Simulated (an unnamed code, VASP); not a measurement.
**Pt in VASP and in the unnamed code**

INCAR

```
SYSTEM = Pt
ALGO = Fast
EDIFF = 1E-7
ENCUT = 520
GGA = PE
ISIF = 2
ISMEAR = 0
LASPH = .TRUE.
LCHARG = .FALSE.
LREAL = .FALSE.
LWAVE = .FALSE.
NBANDS = 17
NELM = 60
PREC = Accurate
SIGMA = 0.15
```

File KPOINTS:

```
k-points
0
G
  18 18 10
  0 0 0
```

File POSCAR:

```
Pt
1.0
    3.0343935762      0.0000000000      0.0000000000
   -1.5171967881      2.2695171145      0.0000000000
    0.0000000000      0.0000000000      4.7813829983
Pt
2
Direct
    0.6666666667      0.3333333333      0.7500000000
    0.3333333333      0.6666666667      0.2500000000
```

Input for the unnamed code:

```yaml
crystal:
  lattice:
    - [3.0343935762, 0.0, 0.0]
    - [-1.5171967881, 2.2695171145, 0.0]
    - [0.0, 0.0, 4.7813829983]
  atoms:
    - { symbol: Pt, position: [0.6666666667, 0.3333333333, 0.75] }
    - { symbol: Pt, position: [0.3333333333, 0.6666666667, 0.25] }
basis:
  ecutwfc: 420
kpoints:
  mp_grid: { grid: [18, 18, 10] }
hamiltonian:
  xc: pbe
scf:
  occupations: { method: gaussian, width: 0.15 }
output:
  forces: true
  stress: true
  eigenvalues: true
```

Change from the starting cell: normal strain along x +0.1000, normal strain along y -0.0500.

Alike in both runs: task single point; functional PBE; k mesh 18 × 18 × 10; occupations gaussian, width 0.15 eV; no spin polarisation.

|  | VASP | unnamed code |
| --- | --- | --- |
| version | VASP 6.6.1 | unnamed code |
| potentials or method | VASP PAW PBE potentials, release 64 (Pt) | scalar-relativistic, plane waves, PAW |
| plane-wave cutoff (eV) | 520 | 420 |
| valence electrons in the cell | 20 | 36 |

```csv
,VASP,unnamed code,unnamed code less VASP
gap on the k mesh at the Fermi level (eV),none,none,-
pressure (GPa),-7.3,-6.9,+0.41
"traceless stress, the component that is largest in VASP (GPa)",7.11,7.18,+0.067
rms of the force components (eV/Å),0.066,0.066,+0.0001
```

Atom by atom the forces differ by 0.000 eV/Å (rms over components). A gap of «none» marks a metal or a gap that the smearing closes. The functional is the same, so the differences come from potentials, cutoffs and numerics. VASP's potentials hold 20 valence electrons a cell and the unnamed code's 36, so a difference there can come from the potentials and not from the codes.

Neither program's run includes spin-orbit coupling.

Time and hardware:

- unnamed code: 8.6 s of wall time on 1 thread of an Intel Xeon 6975P-C (Granite Rapids), started by `dft run input.yaml --threads 1 --pin off --max-ram 2048MiB --backend cpu --events-out ev --progress --plain --runs-dir out`.

Each run was timed once on a host shared with other jobs, which can slow it. A time includes anything else that the run computed. The unnamed code was a development build. These times show the scale of the cost.
